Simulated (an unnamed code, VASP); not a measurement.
# InO: VASP beside the unnamed code

```
CELL_PARAMETERS angstrom
3.14605 0.00000 0.00000
0.00000 1.65426 2.88163
0.00000 -1.65426 2.88163
ATOMIC_POSITIONS crystal
In 0.50000 0.82464 0.82464
O 0.00000 0.49023 0.49023
```

Alike in both runs: functional PBE; k mesh 4 × 8 × 8; occupations gaussian, width 0.1 eV; collinear spin.

The unnamed code relaxed the structure, and its values are those at the end. VASP's run is a single point on that final structure, the one shown.

```csv
,VASP,unnamed code
version,VASP 6.6.1,unnamed code
potentials or method,"VASP PAW PBE potentials, release 64 (In_d, O), cutoff 520 eV","scalar-relativistic, plane waves, PAW"
valence electrons in the cell,19,19
```

The unnamed code gave:

```
gap on the k mesh at the Fermi level (eV) : none
pressure (GPa)                            : 0.0
net moment per atom (μB)                  : 0.00
```

Problem. What did VASP give for the same quantities?

Solution. gap on the k mesh at the Fermi level (eV): none; pressure (GPa): -0.1; net moment per atom (μB): 0.00.

A gap of «none» marks a metal or a gap that the smearing closes. With one functional, cell and mesh, what is left measures potentials, basis and numerics. The unnamed code's warnings: seeded moment not kept.

The k mesh is coarse, so the values compare programs but aren't converged.

Run times:

|  | VASP | unnamed code |
| --- | --- | --- |
| wall time | not given | 225 s |
| run on | 1 core | 1 thread |
| processor | Intel Xeon 8259CL | Arm Neoverse V1 |
| launch command | `mpirun -np 1 vasp_std > vasp.out` | `dft run input.yaml --threads 1 --pin off --max-ram 2560MiB --backend cpu --events-out ev --progress --plain --runs-dir out` |

Each run was timed once on a host shared with other jobs, which can slow it. The unnamed code's time covers its whole relaxation, of 20 steps. The unnamed code was a development build. These times show the scale of the cost.
